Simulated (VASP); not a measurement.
# Ag (Fm-3m) in VASP: single point with PBEsol+D4

Aim: the single point of Ag with PBEsol+D4.

Program: VASP 6.6.1. These are calculated values, not measurements. Logs are shortened: lines on timing, memory, paths and dates and some standing lists are left out, and cuts for length are marked.

## Step 1: The cell of the first run

Symmetry: Fm-3m, No. 225, cubic system. Conventional cell: a = 4.022 Å, b = 4.022 Å, c = 4.022 Å, α = 90.00°, β = 90.00°, γ = 90.00°. Ag (site symmetry m-3m) has 12 Ag at 2.84 Å within 3.7 Å.

## Step 2: Single point, PBEsol+D4

Contents of INCAR:

```
PREC     = Accurate       # precision mode
ENCUT    = 500            # plane-wave cutoff, eV
EDIFF    = 1E-6           # SCF threshold, eV
ISMEAR   = 0              # smearing method
SIGMA    = 0.1            # smearing width, eV
LREAL    = False          # projectors in reciprocal space
LASPH    = True           # aspherical terms in the spheres
NELM     = 120            # most SCF steps
ALGO     = Normal         # electronic algorithm
ISIF     = 2              # what is computed and relaxed
LWAVE    = False          # write WAVECAR
LCHARG   = False          # write CHGCAR
GGA      = PS             # functional
IVDW     = 13             # dispersion correction
NBANDS   = 12             # bands
GGA_COMPAT= False
```

Contents of KPOINTS:

```
regular mesh
0
Gamma
  18 18 18
```

Contents of POSCAR:

```
Ag
1.0
    0.0000000000      2.0108724252      2.0108724252
    2.0108724252      0.0000000000      2.0108724252
    2.0108724252      2.0108724252      0.0000000000
Ag
1
Direct
    0.0000000000      0.0000000000      0.0000000000
```

Potentials or basis: VASP PAW PBE potentials, release 64 (Ag).

Command:

```
cat potpaw_PBE.64/Ag/POTCAR > POTCAR
mpirun -np 1 vasp_std > vasp.out
```

OUTCAR:

```text
PREC = Accurate
   ENCUT = 500
   EDIFF = 1E-6
   ISMEAR = 0
   LREAL = False
   LASPH = True
   NELM = 120
   ISIF = 2
   GGA = PS
   IVDW = 13

 ion  position               nearest neighbor table
   1  0.000  0.000  0.000-

  LATTYP: Found a face centered cubic cell.
 ALAT       =     4.0217448504

  Lattice vectors:

 A1 = (   0.0000000000,   2.0108724252,   2.0108724252)
 A2 = (   2.0108724252,   0.0000000000,   2.0108724252)
 A3 = (   2.0108724252,   2.0108724252,   0.0000000000)

Analysis of symmetry for initial positions (statically):
=====================================================================
 Subroutine PRICEL returns:
 Original cell was already a primitive cell.

 Routine SETGRP: Setting up the symmetry group for a
 face centered cubic supercell.

 Subroutine GETGRP returns: Found 48 space group operations
 (whereof 48 operations were pure point group operations)
 out of a pool of 48 trial point group operations.

The static configuration has the point symmetry O_h .

Analysis of symmetry for dynamics (positions and initial velocities):
=====================================================================
 Subroutine PRICEL returns:
 Original cell was already a primitive cell.

 Routine SETGRP: Setting up the symmetry group for a
 face centered cubic supercell.

 Subroutine GETGRP returns: Found 48 space group operations
 (whereof 48 operations were pure point group operations)
 out of a pool of 48 trial point group operations.

The dynamic configuration has the point symmetry O_h .

 Subroutine INISYM returns: Found 48 space group operations
 (whereof 48 operations are pure point group operations),
 and found     1 'primitive' translations

----------------------------------------------------------------------------------------

                                     Primitive cell

  volume of cell :      16.2624

  direct lattice vectors                    reciprocal lattice vectors
     0.000000000  2.010872425  2.010872425    -0.248648295  0.248648295  0.248648295
     2.010872425  0.000000000  2.010872425     0.248648295 -0.248648295  0.248648295
     2.010872425  2.010872425  0.000000000     0.248648295  0.248648295 -0.248648295

  length of vectors
     2.843803056  2.843803056  2.843803056     0.430671480  0.430671480  0.430671480

  position of ions in fractional coordinates (direct lattice)
     0.000000000  0.000000000  0.000000000

  ion indices of the primitive-cell ions
   primitive index   ion index
                 1           1

----------------------------------------------------------------------------------------

 KPOINTS: regular mesh
[... 81 lines left out ...]
   EMIN   =  10.00;   EMAX   =-10.00  energy-range for DOS
   EFERMI =   0.00;   METHOD = LEGACY
   ISMEAR =     0;   SIGMA  =   0.10  broadening in eV -4-tet -1-fermi 0-gaus
   EFERMI_NEDOS =   21; number of points for ismear=-14 and -15
   IALGO  =     38    algorithm
   IMIX   =      4    mixing-type and parameters
     AMIX     =   0.40;   BMIX     =  1.00
     AMIX_MAG =   1.60;   BMIX_MAG =  1.00
  volume/ion in A,a.u.               =      16.26       109.74
  Fermi-wavevector in a.u.,A,eV,Ry     =   1.437070  2.715668 28.098340  2.065170
  Thomas-Fermi vector in A             =   2.556188
   LORBIT       =      0    0 simple, 1 ext, 2 COOP (PROOUT), +10 PAW based schemes
   GGA     = PS    functional components
   LHFCALC =     F    Hartree Fock is set to
   AEXX    =    0.0000 exact exchange contribution
   IVDW    =    13    specifies the selected vdW correction
   LEPSILON=     F    determine dielectric tensor
   LRPA    =     F    only Hartree local field effects (RPA)
 non-spin polarized calculation
 Gauss-broadening in eV      SIGMA  =   0.10
  energy-cutoff  :      500.00
  volume of cell :       16.26
 maximum number of plane-waves:       424
 NGX is ok and might be reduce to    24

 number of electron      11.0000002 magnetization

 Free energy of the ion-electron system (eV)
  ---------------------------------------------------
  ext. energy  EPLUGINS =         0.00000000
  ---------------------------------------------------
  free energy    TOTEN  =        -3.30864630 eV

  energy without entropy =       -3.30768476  energy(sigma->0) =       -3.30816553

 E-fermi :   8.8666     XC(G=0): -12.6965

 val. band max:        8.8251258625   @ k =   0.5000   0.2778   0.1111
 cond. band min:       9.0235030146   @ k =   0.5000   0.3333   0.1111
 fundamental gap:      0.1983771521
 Fermi energy:         8.8665716553

 k-point     1 :       0.0000    0.0000    0.0000
  band No.  band energies     occupation
      1       0.7190      2.00000
      2       3.9596      2.00000
      3       3.9596      2.00000
      4       3.9596      2.00000
      5       5.0978      2.00000
      6       5.0978      2.00000
      7      24.9865      0.00000
      8      28.8400      0.00000
      9      28.8400      0.00000
     10      28.8400      0.00000
     11      33.7824      0.00000
     12      35.2359      0.00000
[... 331 lines left out ...]
 k-point    24 :      -0.2222    0.0556    0.0000
  band No.  band energies     occupation
      1       2.2083      2.00000
      2       3.9339      2.00000
      3       4.2262      2.00000
      4       4.2329      2.00000
      5       5.0398      2.00000
      6       5.4337      2.00000
      7      20.8049      0.00000
      8      25.3627      0.00000
      9      27.9939      0.00000
     10      30.7142      0.00000
     11      31.0827      0.00000
     12      32.1908      0.00000

 [... further k-points ...]

------------------------ aborting loop because EDIFF is reached ----------------------------------------

  DFT-D4 for vdW energy calculation

  Edisp (eV):   -0.34581

  FORCE on cell =-STRESS in cart. coord.  units (eV):
  Direction    XX          YY          ZZ          XY          YZ          ZX
  --------------------------------------------------------------------------------------
  -------------------------------------------------------------------------------------
  Total      -0.02644    -0.02644    -0.02644     0.00000     0.00000     0.00000
  in kB      -2.60509    -2.60509    -2.60509     0.00000     0.00000     0.00000
  external pressure =       -2.61 kB  Pullay stress =        0.00 kB

 VOLUME and BASIS-vectors are now :
 -----------------------------------------------------------------------------
  energy-cutoff  :      500.00
  volume of cell :       16.26
      direct lattice vectors                 reciprocal lattice vectors
     0.000000000  2.010872425  2.010872425    -0.248648295  0.248648295  0.248648295
     2.010872425  0.000000000  2.010872425     0.248648295 -0.248648295  0.248648295
     2.010872425  2.010872425  0.000000000     0.248648295  0.248648295 -0.248648295

 POSITION                                       TOTAL-FORCE (eV/Angst)
 -----------------------------------------------------------------------------------
      0.00000      0.00000      0.00000         0.000000      0.000000      0.000000
 -----------------------------------------------------------------------------------
    total drift:                               -0.000000      0.000000      0.000000

  FREE ENERGIE OF THE ION-ELECTRON SYSTEM (eV)
  ---------------------------------------------------
  free  energy   TOTEN  =        -3.6544514188 eV

  energy  without entropy=       -3.6534898785  energy(sigma->0) =       -3.65397065
```

stdout:

```text
POSCAR found type information on POSCAR Ag
 POSCAR found :  1 types and       1 ions
 scaLAPACK will be used
 -----------------------------------------------------------------------------
|                                                                             |
|                                                                             |
|     You enforced a specific xc type in the INCAR file but a different       |
|     I HOPE YOU KNOW WHAT YOU ARE DOING!                                     |
|                                                                             |
 -----------------------------------------------------------------------------

 LDA part: xc-table for (Slater+PW92), standard interpolation
 POSCAR, INCAR and KPOINTS ok, starting setup
 FFT: planning ... GRIDC
 FFT: planning ... GRID_SOFT
 FFT: planning ... GRID
 WAVECAR not read
 entering main loop
```

It used 30 s of CPU time on 1 thread of Intel Xeon 8481C (shared host).

What came out:

```yaml
Free_energy: -3.6545 eV
Pressure: -0.3 GPa
Band_gap_on_the_k_mesh: zero (an odd number of electrons rules out a gap without spin polarisation)
Dispersion_energy_per_atom: -0.346 eV
```

Levels at points of the mesh, in eV from the Fermi level:
| k point | band 4 | band 5 | band 6 | band 7 | band 8 | band 9 |
| --- | --- | --- | --- | --- | --- | --- |
| (0.00, 0.00, 0.00) | -4.91 | -3.77 | -3.77 | 16.12 | 19.97 | 19.97 |
| (0.50, 0.00, 0.00) | -2.90 | -2.90 | -0.55 | 3.90 | 15.36 | 18.34 |
| (0.50, 0.50, 0.00) | -2.67 | -2.67 | 1.53 | 7.14 | 10.88 | 10.88 |

Caveat: the PAW data sets were made with another functional, which shifts forces and pressure a little.

The gap in the log of VASP goes by the Fermi energy; the results here count the filled bands.